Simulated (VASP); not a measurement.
Here is a VASP 6.6.1 calculation.

INCAR

```
  ALGO = Normal
  EDIFF = 1E-6
  ENCUT = 500
  GGA = PE
  GGA_COMPAT = F
  ISIF = 2
  ISMEAR = -1
  ISPIN = 2
  LASPH = T
  LCHARG = F
  LMAXMIX = 4
  LORBIT = 11
  LREAL = F
  LWAVE = F
  MAGMOM = 0 3 -3
  NBANDS = 31
  NELM = 200
  PREC = Accurate
  SIGMA = 0.15
```

The input KPOINTS:

```
Automatic mesh
0
Gamma
  2 2 2
  0.5 0.5 0.5
```

File POSCAR:

```
V2W
1.0
   -2.1560807278      1.5138641192     -3.5246135974
   -0.8711121079     -2.6404296214     -3.6575185620
   -4.0033964704     -1.7005609773     -0.8444096794
W V
1 2
Direct
    0.5338330000      0.0331060000      0.9323630000
    0.7382440000      0.2753650000      1.1892090000
    1.2258010000      0.8089270000      1.6300950000
```

Potentials or basis: VASP PAW PBE potentials, release 64 (W_sv, V_sv).

Command:

```console
$ cat potpaw_PBE.64/W_sv/POTCAR potpaw_PBE.64/V_sv/POTCAR > POTCAR
$ mpirun -np 1 vasp_std > vasp.out
```

(1) What does it give for the site moments?

(2) What does it give for the largest force?

(3) Estimate the pressure.

Answers

(1) W -0.04; V +1.26, -1.10 μB.

(2) 1.839 eV/Å.

(3) -13.8 GPa.

Caveat: the k points lie up to 0.88 Å⁻¹ apart, too coarse for converged energies, forces and pressures; forces of over 1 eV/Å act on the atoms, so gaps and moduli don't describe the material at rest.

The PBE single point behind this (3 atoms in its input) took 27 s on one MPI rank of Intel Xeon (Emerald Rapids). The host was shared, so the time is rough.
